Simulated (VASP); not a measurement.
Input of a VASP 6.6.1 run:

Contents of INCAR:

```
SYSTEM = MnO2
PREC = Accurate
ENCUT = 1340
EDIFF = 1E-6
ISMEAR = -1
SIGMA = 0.05
LREAL = .False.
LASPH = .True.
NELM = 120
ALGO = Normal
ISIF = 2
LWAVE = .False.
LCHARG = .False.
GGA = PE
NBANDS = 36
GGA_COMPAT = .False.
```

KPOINTS

```
Automatic mesh
0
Gamma
  6 6 10
  0 0 0
```

File POSCAR:

```
MnO2
1.0
    4.3983000000      0.0000000000      0.0000000000
    0.0000000000      4.3983000000      0.0000000000
    0.0000000000      0.0000000000      2.8730000000
Mn O
2 4
Direct
    0.0000000000      0.0000000000      0.0000000000
    0.5000000000      0.5000000000      0.5000000000
    0.3051500000      0.3051500000      0.0000000000
    0.1948500000      0.8051500000      0.5000000000
    0.6948500000      0.6948500000      0.0000000000
    0.8051500000      0.1948500000      0.5000000000
```

Potentials or basis: VASP PAW PBE potentials, release 64 (Mn_sv, O_h).

The run is started by

```bash
$ cat potpaw_PBE.64/Mn_sv/POTCAR potpaw_PBE.64/O_h/POTCAR > POTCAR
$ mpirun -np 1 vasp_std > vasp.out
```

Problem. What does it give for the pressure?

Solution. -7.0 GPa.

Problem. Predict the largest force.

Solution. 0.259 eV/Å.

Problem. What does it give for the band gap on the k mesh?

Solution. Zero (bands 27 and 28 overlap by 0.94 eV).

Stress tensor (GPa, compression positive):
```
 -4.82   0.00   0.00
  0.00  -4.82   0.00
  0.00   0.00 -11.38
```

Caveat: the stress differs along the axes, from -11 to -5 GPa; the run has no spin polarisation; semilocal functionals often make such compounds metallic where correlation or magnetic order opens a gap, which also shifts bond lengths. Spin polarisation is off, so any magnetic state and its effect on volume and gap are missing.

Run time: the PBE single point behind this (6 atoms in its input) took 10 min of wall time on one MPI rank of Intel Xeon Platinum 8259CL (Skylake/Cascade Lake). The host was shared, so the time is rough.
